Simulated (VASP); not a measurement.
Input of a VASP 6.6.1 run:

File INCAR:

```
PREC = Accurate
ENCUT = 520
EDIFF = 1E-6
ISMEAR = -1
SIGMA = 0.05
LREAL = False
LASPH = True
NELM = 60
ALGO = Normal
ISIF = 2
LWAVE = False
LCHARG = False
GGA = PE
NBANDS = 22
```

Contents of KPOINTS:

```
regular mesh
0
Gamma
  11 11 11
```

Contents of POSCAR:

```
Bi
1.0
    1.6510479385     -0.9532329717      5.3106533323
    0.0000000000      1.9064659435      5.3106533323
   -1.6510479385     -0.9532329717      5.3106533323
Bi
2
Direct
    0.2499999866      0.2499999866      0.2499999866
   -0.2499999866     -0.2499999866     -0.2499999866
```

Potentials or basis: VASP PAW PBE potentials, release 64 (Bi_d).

Run with:

```sh
$ cat potpaw_PBE.64/Bi_d/POTCAR > POTCAR
$ mpirun -np 1 vasp_std > vasp.out
```

Problem. What does it give for the band gap on the k mesh?

Solution. Zero (bands 15 and 16 overlap by 7.80 eV).

Problem. What does it give for the pressure?

Solution. 20.9 GPa.

Stress tensor (GPa, compression positive):
```
20.85  0.00  0.00
 0.00 20.85  0.00
 0.00  0.00 21.03
```

Caveat: the cell stands under pressure; spin-orbit coupling is left out, which moves the levels of the heavy elements.

Time and hardware: the PBE single point behind this (2 atoms in its input) took 6.3 min (wall time) on one MPI rank of AMD EPYC 7R13. The host was shared with other jobs, which can slow a run.
